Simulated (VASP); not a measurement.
# CdH2 (Fm-3m) in VASP: a series of runs

The runs below take CdH2 through single point, with PBEsol.

All numbers are computed with VASP 6.6.1; they aren't measurements. Logs are shortened: lines on timing, memory, paths and dates and some standing lists are left out, and cuts for length are marked.

**1. The cell of the first run**

Symmetry: Fm-3m, No. 225, cubic system. The conventional cell has a = 4.682 Å, b = 4.682 Å, c = 4.682 Å, α = 90.00°, β = 90.00°, γ = 90.00°. Cd (site symmetry m-3m) has 8 H at 2.03 Å within 2.7 Å. Within 2.7 Å of H (site symmetry -43m) lie 4 Cd at 2.03 Å and 6 H at 2.34 Å.

**2. Single point, PBEsol (Mg replaced by Cd, lengths x 1.009, strained)**

File INCAR:

```
PREC = Accurate
ENCUT = 500
EDIFF = 1E-6
ISMEAR = 0
SIGMA = 0.1
LREAL = False
LASPH = True
NELM = 120
ALGO = Normal
ISIF = 2
LWAVE = False
LCHARG = False
GGA = PS
NBANDS = 14
GGA_COMPAT = False
```

File KPOINTS:

```
Automatic mesh
0
Gamma
  16 16 16
```

File POSCAR:

```
CdH2
1.0
    0.0000000000      2.3409965510      2.3409965510
    2.3409965510      0.0000000000      2.3409965510
    2.3409965510      2.3409965510      0.0000000000
Cd H
1 2
Direct
    0.0000000000      0.0000000000      0.0000000000
    0.7500000000      0.7500000000      0.7500000000
    0.2500000000      0.2500000000      0.2500000000
```

Potentials or basis: VASP PAW PBE potentials, release 64 (Cd, H).

Run with:

```sh
$ cat potpaw_PBE.64/Cd/POTCAR potpaw_PBE.64/H/POTCAR > POTCAR
$ mpirun -np 1 vasp_std > vasp.out
```

OUTCAR:

```text
PREC = Accurate
   ENCUT = 500
   EDIFF = 1E-6
   ISMEAR = 0
   LREAL = False
   LASPH = True
   NELM = 120
   ISIF = 2
   GGA = PS

 ion  position               nearest neighbor table
   1  0.000  0.000  0.000-   2 2.03   2 2.03   2 2.03   2 2.03   3 2.03   3 2.03   3 2.03   3 2.03

   2  0.750  0.750  0.750-   1 2.03   1 2.03   1 2.03   1 2.03
   3  0.250  0.250  0.250-   1 2.03   1 2.03   1 2.03   1 2.03

  LATTYP: Found a face centered cubic cell.
 ALAT       =     4.6819931020

  Lattice vectors:

 A1 = (   0.0000000000,   2.3409965510,   2.3409965510)
 A2 = (   2.3409965510,   0.0000000000,   2.3409965510)
 A3 = (   2.3409965510,   2.3409965510,   0.0000000000)

Analysis of symmetry for initial positions (statically):
=====================================================================
 Subroutine PRICEL returns:
 Original cell was already a primitive cell.

 Routine SETGRP: Setting up the symmetry group for a
 face centered cubic supercell.

 Subroutine GETGRP returns: Found 48 space group operations
 (whereof 48 operations were pure point group operations)
 out of a pool of 48 trial point group operations.

The static configuration has the point symmetry O_h .

Analysis of symmetry for dynamics (positions and initial velocities):
=====================================================================
 Subroutine PRICEL returns:
 Original cell was already a primitive cell.

 Routine SETGRP: Setting up the symmetry group for a
 face centered cubic supercell.

 Subroutine GETGRP returns: Found 48 space group operations
 (whereof 48 operations were pure point group operations)
 out of a pool of 48 trial point group operations.

The dynamic configuration has the point symmetry O_h .

 Subroutine INISYM returns: Found 48 space group operations
 (whereof 48 operations are pure point group operations),
 and found     1 'primitive' translations

----------------------------------------------------------------------------------------

                                     Primitive cell

  volume of cell :      25.6586

  direct lattice vectors                    reciprocal lattice vectors
     0.000000000  2.340996551  2.340996551    -0.213584253  0.213584253  0.213584253
     2.340996551  0.000000000  2.340996551     0.213584253 -0.213584253  0.213584253
     2.340996551  2.340996551  0.000000000     0.213584253  0.213584253 -0.213584253

  length of vectors
     3.310669072  3.310669072  3.310669072     0.369938778  0.369938778  0.369938778

  position of ions in fractional coordinates (direct lattice)
     0.000000000  0.000000000  0.000000000
     0.750000000  0.750000000  0.750000000
     0.250000000  0.250000000  0.250000000

  ion indices of the primitive-cell ions
   primitive index   ion index
                 1           1
                 2           2
                 3           3

----------------------------------------------------------------------------------------

 KPOINTS: Automatic mesh

Automatic generation of k-mesh.
 Grid dimensions read from file:
 generate k-points for:   16   16   16

 Generating k-lattice:

  Cartesian coordinates                     Fractional coordinates (reciprocal lattice)
    -0.013349016  0.013349016  0.013349016     0.062500000  0.000000000  0.000000000
     0.013349016 -0.013349016  0.013349016     0.000000000  0.062500000  0.000000000
     0.013349016  0.013349016 -0.013349016     0.000000000  0.000000000  0.062500000

  Length of vectors
     0.023121174  0.023121174  0.023121174

  Shift w.r.t. Gamma in fractional coordinates (k-lattice)
     0.000000000  0.000000000  0.000000000

 Subroutine IBZKPT returns following result:
 ===========================================

 Found    145 irreducible k-points:

 Following reciprocal coordinates:
            Coordinates               Weight
  0.000000  0.000000  0.000000      1.000000
  0.062500  0.000000  0.000000      8.000000
  0.125000  0.000000  0.000000      8.000000
  0.187500  0.000000  0.000000      8.000000
  0.250000  0.000000  0.000000      8.000000
  0.312500  0.000000  0.000000      8.000000
[... 16 lines left out ...]
 -0.125000  0.062500  0.000000     24.000000
 -0.062500  0.062500  0.000000     12.000000
 [... further k-points ...]
   k-points           NKPTS =    145   k-points in BZ     NKDIM =    145   number of bands    NBANDS=     14
   number of dos      NEDOS =    301   number of ions     NIONS =      3
   total plane-waves  NPLWV =  13824
   dimension x,y,z NGX =    24 NGY =   24 NGZ =   24
   dimension x,y,z NGXF=    48 NGYF=   48 NGZF=   48
   ions per type =               1   2
   NGX,Y,Z   is equivalent  to a cutoff of  12.05, 12.05, 12.05 a.u.
   NGXF,Y,Z  is equivalent  to a cutoff of  24.10, 24.10, 24.10 a.u.
 SYSTEM =  unknown system
   PREC   = accura    normal or accurate (medium, high low for compatibility)
   ISTART =      0    job   : 0-new  1-cont  2-samecut
   ICHARG =      2    charge: 1-file 2-atom 10-const
   ISPIN  =      1    spin polarized calculation?
   LNONCOLLINEAR =      F non collinear calculations
   LSORBIT =      F    spin-orbit coupling
   LASPH  =      T    aspherical Exc in radial PAW
   ENCUT  =  500.0 eV  36.75 Ry    6.06 a.u.   6.04  6.04  6.04*2*pi/ulx,y,z
   NELM   =    120;   NELMIN=  2; NELMDL= -5     # of ELM steps
   EDIFF  = 0.1E-05   stopping-criterion for ELM
   LREAL  =      F    real-space projection
   EDIFFG = 0.1E-04   stopping-criterion for IOM
   NSW    =      0    number of steps for IOM
   IBRION =     -1    ionic relax: 0-MD 1-quasi-New 2-CG
   NFREE  =      0    steps in history (QN), initial steepest desc. (CG)
   ISIF   =      2    stress and relaxation
   ISYM   =      2    0-nonsym 1-usesym 2-fastsym
   POTIM  = 0.5000    time-step for ionic-motion
   TEBEG  =    0.0;   TEEND  =   0.0 temperature during run
   PSTRESS=    0.0 pullay stress
   NELECT =      14.0000    total number of electrons
   NUPDOWN=      -1.0000    fix difference up-down
   EMIN   =  10.00;   EMAX   =-10.00  energy-range for DOS
   EFERMI =   0.00;   METHOD = LEGACY
   ISMEAR =     0;   SIGMA  =   0.10  broadening in eV -4-tet -1-fermi 0-gaus
   EFERMI_NEDOS =   21; number of points for ismear=-14 and -15
   IALGO  =     38    algorithm
   IMIX   =      4    mixing-type and parameters
     AMIX     =   0.40;   BMIX     =  1.00
     AMIX_MAG =   1.60;   BMIX_MAG =  1.00
  volume/ion in A,a.u.               =       8.55        57.72
  Fermi-wavevector in a.u.,A,eV,Ry     =   1.337745  2.527972 24.348472  1.789562
  Thomas-Fermi vector in A             =   2.466270
   LORBIT       =      0    0 simple, 1 ext, 2 COOP (PROOUT), +10 PAW based schemes
   GGA     = PS    functional components
   LHFCALC =     F    Hartree Fock is set to
   AEXX    =    0.0000 exact exchange contribution
   IVDW    =     0    specifies the selected vdW correction
   LEPSILON=     F    determine dielectric tensor
   LRPA    =     F    only Hartree local field effects (RPA)
 non-spin polarized calculation
 Gauss-broadening in eV      SIGMA  =   0.10
  energy-cutoff  :      500.00
  volume of cell :       25.66
 maximum number of plane-waves:       666
   NGX = 13   NGY = 13   NGZ = 13

 number of electron      14.0000001 magnetization

 Free energy of the ion-electron system (eV)
  ---------------------------------------------------
  ext. energy  EPLUGINS =         0.00000000
  ---------------------------------------------------
  free energy    TOTEN  =        -5.83449768 eV

  energy without entropy =       -5.83014959  energy(sigma->0) =       -5.83232364

 E-fermi :   3.3699     XC(G=0): -11.3951

 val. band max:        3.3671591587   @ k =   0.5000   0.4375   0.0625
 cond. band min:       3.3702218959   @ k =  -0.3750   0.4375   0.1875
 fundamental gap:      0.0030627373
 Fermi energy:         3.3699426520

 k-point     1 :       0.0000    0.0000    0.0000
  band No.  band energies     occupation
      1      -8.5916      2.00000
      2      -6.1220      2.00000
      3      -6.1220      2.00000
      4      -6.1220      2.00000
      5      -5.6381      2.00000
      6      -5.6381      2.00000
      7       3.4804      0.11837
      8      15.3207      0.00000
      9      15.3207      0.00000
     10      15.3207      0.00000
     11      15.5966      0.00000
     12      16.9693      0.00000
     13      16.9693      0.00000
     14      16.9693      0.00000

 k-point     2 :       0.0625    0.0000    0.0000
  band No.  band energies     occupation
      1      -8.5098      2.00000
      2      -6.1546      2.00000
      3      -6.1078      2.00000
      4      -6.1078      2.00000
      5      -5.6413      2.00000
      6      -5.6413      2.00000
      7       3.4967      0.07304
      8      13.9387      0.00000
      9      14.9781      0.00000
     10      14.9781      0.00000
     11      15.2099      0.00000
     12      17.4291      0.00000
     13      17.4291      0.00000
     14      18.1582      0.00000

 k-point     3 :       0.1250    0.0000    0.0000
  band No.  band energies     occupation
      1      -8.2747      2.00000
      2      -6.2336      2.00000
      3      -6.0710      2.00000
      4      -6.0710      2.00000
      5      -5.6460      2.00000
      6      -5.6460      2.00000
      7       3.4949      0.07730
      8      12.1169      0.00000
      9      14.2902      0.00000
     10      14.3780      0.00000
     11      14.3780      0.00000
     12      18.3751      0.00000
     13      18.3751      0.00000
     14      19.3357      0.00000
[... 324 lines left out ...]
 k-point    23 :      -0.1250    0.0625    0.0000
  band No.  band energies     occupation
      1      -8.0982      2.00000
      2      -6.3073      2.00000
      3      -6.0474      2.00000
      4      -6.0216      2.00000
      5      -5.6804      2.00000
      6      -5.6112      2.00000
      7       3.4743      0.13993
      8      11.3682      0.00000
      9      13.0217      0.00000
     10      13.6488      0.00000
     11      15.3412      0.00000
     12      17.6793      0.00000
     13      18.1965      0.00000
     14      19.2486      0.00000

 k-point    24 :      -0.0625    0.0625    0.0000
  band No.  band energies     occupation
      1      -8.3761      2.00000
      2      -6.2130      2.00000
      3      -6.0891      2.00000
      4      -6.0730      2.00000
      5      -5.6614      2.00000
      6      -5.6292      2.00000
      7       3.5124      0.04387
      8      13.0003      0.00000
      9      13.6754      0.00000
     10      14.5981      0.00000
     11      15.5704      0.00000
     12      17.0803      0.00000
     13      18.5458      0.00000
     14      19.1138      0.00000

 [... further k-points ...]

------------------------ aborting loop because EDIFF is reached ----------------------------------------

  FORCE on cell =-STRESS in cart. coord.  units (eV):
  Direction    XX          YY          ZZ          XY          YZ          ZX
  --------------------------------------------------------------------------------------
  -------------------------------------------------------------------------------------
  Total        3.5518932      3.5518932      3.5518932     -0.0000000      0.0000000      0.0000000
  in kB      221.7880639    221.7880639    221.7880639     -0.0000000      0.0000000      0.0000000
  external PRESSURE =     221.7880639 kB  Pullay stress =       0.0000000 kB

 VOLUME and BASIS-vectors are now :
 -----------------------------------------------------------------------------
  energy-cutoff  :      500.00
  volume of cell :       25.66
      direct lattice vectors                 reciprocal lattice vectors
     0.000000000  2.340996551  2.340996551    -0.213584253  0.213584253  0.213584253
     2.340996551  0.000000000  2.340996551     0.213584253 -0.213584253  0.213584253
     2.340996551  2.340996551  0.000000000     0.213584253  0.213584253 -0.213584253

 POSITION                                       TOTAL-FORCE (eV/Angst)
 -----------------------------------------------------------------------------------
      0.00000      0.00000      0.00000         0.000000      0.000000      0.000000
      3.51149      3.51149      3.51149         0.000000      0.000000     -0.000000
      1.17050      1.17050      1.17050        -0.000000     -0.000000     -0.000000
 -----------------------------------------------------------------------------------
    total drift:                               -0.000000      0.000000      0.000000

  FREE ENERGIE OF THE ION-ELECTRON SYSTEM (eV)
  ---------------------------------------------------
  free  energy   TOTEN  =        -5.8344976832 eV

  energy  without entropy=       -5.8301495926  energy(sigma->0) =       -5.83232364
```

It took 33 s on 1 thread of Intel Xeon (Emerald Rapids), shared host; peak memory 0.17 GiB.

What came out:

```yaml
Free_energy: -5.8345 eV
Pressure: 22.2 GPa
Band_gap_on_the_k_mesh: zero (bands 7 and 8 overlap by 1.29 eV)
```

Caveat: the cell differs from its parent crystal (Mg replaced by Cd, lengths x 1.009, strained); the cell stands under pressure; the PAW data sets were made with another functional, which shifts forces and pressure a little.

**3. Single point, PBEsol (Mg replaced by Cd, lengths x 1.009, strained)**

File INCAR:

```
SYSTEM = CdH2
  ALGO = Normal
  EDIFF = 1E-6
  ENCUT = 500
  GGA = PS
  GGA_COMPAT = .False.
  ISIF = 2
  ISMEAR = 0
  LASPH = .True.
  LCHARG = .False.
  LREAL = .False.
  LWAVE = .False.
  NBANDS = 14
  NELM = 120
  PREC = Accurate
  SIGMA = 0.1
```

File KPOINTS:

```
k-points
0
Gamma
  14 14 14
  0 0 0
```

File POSCAR:

```
CdH2
1.0
    0.0000000000      2.4504638971      2.4504638971
    2.4504638971      0.0000000000      2.4504638971
    2.4504638971      2.4504638971      0.0000000000
Cd H
1 2
Direct
    0.0000000000      0.0000000000      0.0000000000
    0.7500000000      0.7500000000      0.7500000000
    0.2500000000      0.2500000000      0.2500000000
```

Potentials or basis: VASP PAW PBE potentials, release 64 (Cd, H).

Run with:

```sh
$ cat potpaw_PBE.64/Cd/POTCAR potpaw_PBE.64/H/POTCAR > POTCAR
$ mpirun -np 1 vasp_std > vasp.out
```

Wall time 35 s (1 thread of Intel Xeon 8481C, shared host); peak memory 0.18 GiB.

Results (log left out):

- Free energy: -6.1448 eV
- Pressure: 5.8 GPa
- Band gap on the k mesh: zero (bands 7 and 8 overlap by 1.03 eV)

Levels at points of the mesh, in eV from the Fermi level:
| k point | band 5 | band 6 | band 7 | band 8 | band 9 | band 10 |
| --- | --- | --- | --- | --- | --- | --- |
| (0.00, 0.00, 0.00) | -8.59 | -8.59 | 0.35 | 11.07 | 11.07 | 11.07 |
| (0.50, 0.00, 0.00) | -8.39 | -5.74 | -4.53 | 6.01 | 6.15 | 8.27 |
| (0.50, 0.50, 0.00) | -8.37 | -5.85 | -0.86 | 0.38 | 4.01 | 4.01 |

Caveat: the cell differs from its parent crystal (Mg replaced by Cd, lengths x 1.009, strained); the cell stands under pressure; the PAW data sets were made with another functional, which shifts forces and pressure a little.

The gap in the log of VASP goes by the Fermi energy; the results here count the filled bands.